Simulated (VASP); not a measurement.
# HfN (Fm-3m) in VASP: single point with PBEsol

Aim: the single point of HfN with PBEsol.

All numbers are computed with VASP 6.6.1; they aren't measurements. Logs are shortened: lines on timing, memory, paths and dates and some standing lists are left out, and cuts for length are marked.

**1. The cell of the first run**

Symmetry: Fm-3m, No. 225, cubic system. Conventional cell: a = 4.502 Å, b = 4.502 Å, c = 4.502 Å, α = 90.00°, β = 90.00°, γ = 90.00°. Hf (site symmetry m-3m) has 6 N at 2.25 Å within 3.0 Å. Within 3.0 Å of N (site symmetry m-3m) lie 6 Hf at 2.25 Å.

**2. Single point, PBEsol**

Input file INCAR:

```
PREC = Accurate
ENCUT = 600
EDIFF = 1E-6
ISMEAR = 0
SIGMA = 0.1
LREAL = False
LASPH = True
NELM = 120
ALGO = Normal
ISIF = 2
LWAVE = False
LCHARG = False
GGA = PS
NBANDS = 14
GGA_COMPAT = False
```

Input file KPOINTS:

```
regular mesh
0
Gamma
  24 24 24
```

Input file POSCAR:

```
HfN
1.0
    0.0000000000      2.2507733547      2.2507733547
    2.2507733547      0.0000000000      2.2507733547
    2.2507733547      2.2507733547      0.0000000000
Hf N
1 1
Direct
    0.0000000000      0.0000000000      0.0000000000
    0.5000000000      0.5000000000      0.5000000000
```

Potentials or basis: VASP PAW PBE potentials, release 64 (Hf_pv, N).

On the command line:

```
$ cat potpaw_PBE.64/Hf_pv/POTCAR potpaw_PBE.64/N/POTCAR > POTCAR
$ mpirun -np 1 vasp_std > vasp.out
```

OUTCAR:

```text
PREC = Accurate
   ENCUT = 600
   EDIFF = 1E-6
   ISMEAR = 0
   LREAL = False
   LASPH = True
   NELM = 120
   ISIF = 2
   GGA = PS

 ion  position               nearest neighbor table
   1  0.000  0.000  0.000-   2 2.25   2 2.25   2 2.25   2 2.25   2 2.25   2 2.25
   2  0.500  0.500  0.500-   1 2.25   1 2.25   1 2.25   1 2.25   1 2.25   1 2.25

  LATTYP: Found a face centered cubic cell.
 ALAT       =     4.5015467094

  Lattice vectors:

 A1 = (   0.0000000000,   2.2507733547,   2.2507733547)
 A2 = (   2.2507733547,   0.0000000000,   2.2507733547)
 A3 = (   2.2507733547,   2.2507733547,   0.0000000000)

Analysis of symmetry for initial positions (statically):
=====================================================================
 Subroutine PRICEL returns:
 Original cell was already a primitive cell.

 Routine SETGRP: Setting up the symmetry group for a
 face centered cubic supercell.

 Subroutine GETGRP returns: Found 48 space group operations
 (whereof 48 operations were pure point group operations)
 out of a pool of 48 trial point group operations.

The static configuration has the point symmetry O_h .

Analysis of symmetry for dynamics (positions and initial velocities):
=====================================================================
 Subroutine PRICEL returns:
 Original cell was already a primitive cell.

 Routine SETGRP: Setting up the symmetry group for a
 face centered cubic supercell.

 Subroutine GETGRP returns: Found 48 space group operations
 (whereof 48 operations were pure point group operations)
 out of a pool of 48 trial point group operations.

The dynamic configuration has the point symmetry O_h .

 Subroutine INISYM returns: Found 48 space group operations
 (whereof 48 operations are pure point group operations),
 and found     1 'primitive' translations

----------------------------------------------------------------------------------------

                                     Primitive cell

  volume of cell :      22.8047

  direct lattice vectors                    reciprocal lattice vectors
     0.000000000  2.250773355  2.250773355    -0.222145868  0.222145868  0.222145868
     2.250773355  0.000000000  2.250773355     0.222145868 -0.222145868  0.222145868
     2.250773355  2.250773355  0.000000000     0.222145868  0.222145868 -0.222145868

  length of vectors
     3.183074204  3.183074204  3.183074204     0.384767930  0.384767930  0.384767930

  position of ions in fractional coordinates (direct lattice)
     0.000000000  0.000000000  0.000000000
     0.500000000  0.500000000  0.500000000

  ion indices of the primitive-cell ions
   primitive index   ion index
                 1           1
                 2           2

----------------------------------------------------------------------------------------

 KPOINTS: regular mesh

Automatic generation of k-mesh.
 Grid dimensions read from file:
 generate k-points for:   24   24   24

 Generating k-lattice:

  Cartesian coordinates                     Fractional coordinates (reciprocal lattice)
    -0.009256078  0.009256078  0.009256078     0.041666667  0.000000000  0.000000000
     0.009256078 -0.009256078  0.009256078     0.000000000  0.041666667  0.000000000
     0.009256078  0.009256078 -0.009256078     0.000000000  0.000000000  0.041666667

  Length of vectors
     0.016031997  0.016031997  0.016031997

  Shift w.r.t. Gamma in fractional coordinates (k-lattice)
     0.000000000  0.000000000  0.000000000

 Subroutine IBZKPT returns following result:
 ===========================================

 Found    413 irreducible k-points:

 Following reciprocal coordinates:
            Coordinates               Weight
  0.000000  0.000000  0.000000      1.000000
  0.041667  0.000000  0.000000      8.000000
  0.083333  0.000000  0.000000      8.000000
  0.125000  0.000000  0.000000      8.000000
  0.166667  0.000000  0.000000      8.000000
  0.208333  0.000000  0.000000      8.000000
[... 16 lines left out ...]
  0.416667  0.041667  0.000000     24.000000
  0.458333  0.041667  0.000000     24.000000
 [... further k-points ...]
   k-points           NKPTS =    413   k-points in BZ     NKDIM =    413   number of bands    NBANDS=     14
   number of dos      NEDOS =    301   number of ions     NIONS =      2
   total plane-waves  NPLWV =  21952
   dimension x,y,z NGX =    28 NGY =   28 NGZ =   28
   dimension x,y,z NGXF=    56 NGYF=   56 NGZF=   56
   ions per type =               1   1
   NGX,Y,Z   is equivalent  to a cutoff of  14.62, 14.62, 14.62 a.u.
   NGXF,Y,Z  is equivalent  to a cutoff of  29.25, 29.25, 29.25 a.u.
 SYSTEM =  unknown system
   PREC   = accura    normal or accurate (medium, high low for compatibility)
   ISTART =      0    job   : 0-new  1-cont  2-samecut
   ICHARG =      2    charge: 1-file 2-atom 10-const
   ISPIN  =      1    spin polarized calculation?
   LNONCOLLINEAR =      F non collinear calculations
   LSORBIT =      F    spin-orbit coupling
   LASPH  =      T    aspherical Exc in radial PAW
   ENCUT  =  600.0 eV  44.10 Ry    6.64 a.u.   6.36  6.36  6.36*2*pi/ulx,y,z
   NELM   =    120;   NELMIN=  2; NELMDL= -5     # of ELM steps
   EDIFF  = 0.1E-05   stopping-criterion for ELM
   LREAL  =      F    real-space projection
   EDIFFG = 0.1E-04   stopping-criterion for IOM
   NSW    =      0    number of steps for IOM
   IBRION =     -1    ionic relax: 0-MD 1-quasi-New 2-CG
   NFREE  =      0    steps in history (QN), initial steepest desc. (CG)
   ISIF   =      2    stress and relaxation
   ISYM   =      2    0-nonsym 1-usesym 2-fastsym
   POTIM  = 0.5000    time-step for ionic-motion
   TEBEG  =    0.0;   TEEND  =   0.0 temperature during run
   PSTRESS=    0.0 pullay stress
   NELECT =      15.0000    total number of electrons
   NUPDOWN=      -1.0000    fix difference up-down
   EMIN   =  10.00;   EMAX   =-10.00  energy-range for DOS
   EFERMI =   0.00;   METHOD = LEGACY
   ISMEAR =     0;   SIGMA  =   0.10  broadening in eV -4-tet -1-fermi 0-gaus
   EFERMI_NEDOS =   21; number of points for ismear=-14 and -15
   IALGO  =     38    algorithm
   IMIX   =      4    mixing-type and parameters
     AMIX     =   0.40;   BMIX     =  1.00
     AMIX_MAG =   1.60;   BMIX_MAG =  1.00
  volume/ion in A,a.u.               =      11.40        76.95
  Fermi-wavevector in a.u.,A,eV,Ry     =   1.423738  2.690475 27.579426  2.027031
  Thomas-Fermi vector in A             =   2.544304
   LORBIT       =      0    0 simple, 1 ext, 2 COOP (PROOUT), +10 PAW based schemes
   GGA     = PS    functional components
   LHFCALC =     F    Hartree Fock is set to
   AEXX    =    0.0000 exact exchange contribution
   IVDW    =     0    specifies the selected vdW correction
   LEPSILON=     F    determine dielectric tensor
   LRPA    =     F    only Hartree local field effects (RPA)
 non-spin polarized calculation
 Gauss-broadening in eV      SIGMA  =   0.10
  energy-cutoff  :      600.00
  volume of cell :       22.80
 maximum number of plane-waves:       778
 NGX is ok and might be reduce to    28

 number of electron      15.0000002 magnetization

 Free energy of the ion-electron system (eV)
  ---------------------------------------------------
  ext. energy  EPLUGINS =         0.00000000
  ---------------------------------------------------
  free energy    TOTEN  =       -22.99539427 eV

  energy without entropy =      -22.99255672  energy(sigma->0) =      -22.99397550

 E-fermi :   8.2909     XC(G=0): -12.9513

 val. band max:        8.2909242978   @ k =   0.3750   0.1250   0.0000
 cond. band min:       8.3059868893   @ k =   0.0833   0.0417   0.0000
 fundamental gap:      0.0150625915
 Fermi energy:         8.2909437350

 k-point     1 :       0.0000    0.0000    0.0000
  band No.  band energies     occupation
      1     -22.7201      2.00000
      2     -22.7201      2.00000
      3     -22.7201      2.00000
      4      -9.2087      2.00000
      5       5.2986      2.00000
      6       5.2986      2.00000
      7       5.2986      2.00000
      8       7.9189      2.00000
      9       7.9189      2.00000
     10       7.9189      2.00000
     11      10.2130      0.00000
     12      10.2667      0.00000
     13      10.2667      0.00000
     14      17.8612      0.00000

 k-point     2 :       0.0417    0.0000    0.0000
  band No.  band energies     occupation
      1     -22.7393      2.00000
      2     -22.7217      2.00000
      3     -22.7217      2.00000
      4      -9.1666      2.00000
      5       5.1038      2.00000
      6       5.1852      2.00000
      7       5.1852      2.00000
      8       7.9785      1.99999
      9       7.9823      1.99999
     10       7.9823      1.99999
     11      10.3460      0.00000
     12      10.4095      0.00000
     13      10.4095      0.00000
     14      18.0019      0.00000

 k-point     3 :       0.0833    0.0000    0.0000
  band No.  band energies     occupation
      1     -22.7950      2.00000
      2     -22.7263      2.00000
      3     -22.7263      2.00000
      4      -9.0428      2.00000
      5       4.6089      2.00000
      6       4.8888      2.00000
      7       4.8888      2.00000
      8       8.1034      1.99201
      9       8.1568      1.94222
     10       8.1568      1.94222
     11      10.7159      0.00000
     12      10.8080      0.00000
     13      10.8080      0.00000
     14      18.4104      0.00000

 k-point     4 :       0.1250    0.0000    0.0000
  band No.  band energies     occupation
      1     -22.8823      2.00000
      2     -22.7336      2.00000
      3     -22.7336      2.00000
      4      -8.8444      2.00000
      5       3.9582      2.00000
      6       4.4924      2.00000
      7       4.4924      2.00000
      8       8.2406      1.52387
      9       8.4195      0.06913
     10       8.4195      0.06913
     11      11.2486      0.00000
     12      11.3952      0.00000
     13      11.3952      0.00000
     14      19.0463      0.00000

 k-point     5 :       0.1667    0.0000    0.0000
  band No.  band energies     occupation
      1     -22.9935      2.00000
      2     -22.7430      2.00000
      3     -22.7430      2.00000
      4      -8.5821      2.00000
      5       3.2452      2.00000
      6       4.0620      2.00000
      7       4.0620      2.00000
      8       8.3967      0.13489
      9       8.7590      0.00000
     10       8.7590      0.00000
     11      11.8624      0.00000
[... 276 lines left out ...]
 k-point    22 :       0.3750    0.0417    0.0000
  band No.  band energies     occupation
      1     -23.5596      2.00000
      2     -22.8079      2.00000
      3     -22.7955      2.00000
      4      -6.9934      2.00000
      5       0.2399      2.00000
      6       2.3851      2.00000
      7       2.5429      2.00000
      8       9.7449      0.00000
      9      11.0294      0.00000
     10      11.3166      0.00000
     11      13.7836      0.00000
     12      15.4279      0.00000
     13      16.1782      0.00000
     14      20.4894      0.00000

 k-point    23 :       0.4167    0.0417    0.0000
  band No.  band energies     occupation
      1     -23.6408      2.00000
      2     -22.8132      2.00000
      3     -22.8063      2.00000
      4      -6.7106      2.00000
      5      -0.1785      2.00000
      6       2.2160      2.00000
      7       2.3306      2.00000
      8      10.2984      0.00000
      9      11.5067      0.00000
     10      11.7371      0.00000
     11      13.6477      0.00000
     12      16.1502      0.00000
     13      16.7409      0.00000
     14      20.3738      0.00000

 k-point    24 :       0.4583    0.0417    0.0000
  band No.  band energies     occupation
      1     -23.6954      2.00000
      2     -22.8156      2.00000
      3     -22.8150      2.00000
      4      -6.5048      2.00000
      5      -0.4712      2.00000
      6       2.1153      2.00000
      7       2.1819      2.00000
      8      10.8900      0.00000
      9      11.8311      0.00000
     10      12.0134      0.00000
     11      13.3488      0.00000
     12      16.7693      0.00000
     13      17.1494      0.00000
     14      20.2750      0.00000

 [... further k-points ...]

------------------------ aborting loop because EDIFF is reached ----------------------------------------

  FORCE on cell =-STRESS in cart. coord.  units (eV):
  Direction    XX          YY          ZZ          XY          YZ          ZX
  --------------------------------------------------------------------------------------
  -------------------------------------------------------------------------------------
  Total       -0.3261354     -0.3261354     -0.3261354     -0.0000000      0.0000000     -0.0000000
  in kB      -22.9130694    -22.9130694    -22.9130694     -0.0000000      0.0000000     -0.0000000
  external PRESSURE =     -22.9130694 kB  Pullay stress =       0.0000000 kB

 VOLUME and BASIS-vectors are now :
 -----------------------------------------------------------------------------
  energy-cutoff  :      600.00
  volume of cell :       22.80
      direct lattice vectors                 reciprocal lattice vectors
     0.000000000  2.250773355  2.250773355    -0.222145868  0.222145868  0.222145868
     2.250773355  0.000000000  2.250773355     0.222145868 -0.222145868  0.222145868
     2.250773355  2.250773355  0.000000000     0.222145868  0.222145868 -0.222145868

 POSITION                                       TOTAL-FORCE (eV/Angst)
 -----------------------------------------------------------------------------------
      0.00000      0.00000      0.00000         0.000000     -0.000000     -0.000000
      2.25077      2.25077      2.25077        -0.000000      0.000000      0.000000
 -----------------------------------------------------------------------------------
    total drift:                                0.000000      0.000000      0.000000

  FREE ENERGIE OF THE ION-ELECTRON SYSTEM (eV)
  ---------------------------------------------------
  free  energy   TOTEN  =       -22.9953942707 eV

  energy  without entropy=      -22.9925567194  energy(sigma->0) =      -22.99397550
```

It took 2.7 min on 1 thread of Intel Xeon 8481C, shared host; peak memory 0.3 GiB.

Results:

```yaml
Free_energy: -22.9954 eV
Pressure: -2.3 GPa
Band_gap_on_the_k_mesh: zero (an odd number of electrons rules out a gap without spin polarisation)
```

Levels at points of the mesh, in eV from the Fermi level:
```tsv
k point	band 6	band 7	band 8	band 9	band 10	band 11
(0.00, 0.00, 0.00)	-2.99	-2.99	-0.37	-0.37	-0.37	1.92
(0.50, 0.00, 0.00)	-6.23	-6.23	3.35	3.77	3.77	4.47
(0.50, 0.50, 0.00)	-3.89	-3.66	-3.66	4.16	5.64	5.64
```

Caveat: the PAW data sets were made with another functional, which shifts forces and pressure a little; spin-orbit coupling is left out, which moves the levels of the heavy elements; an odd number of electrons without spin polarisation forces a metal; a magnetic or distorted state may lie lower.
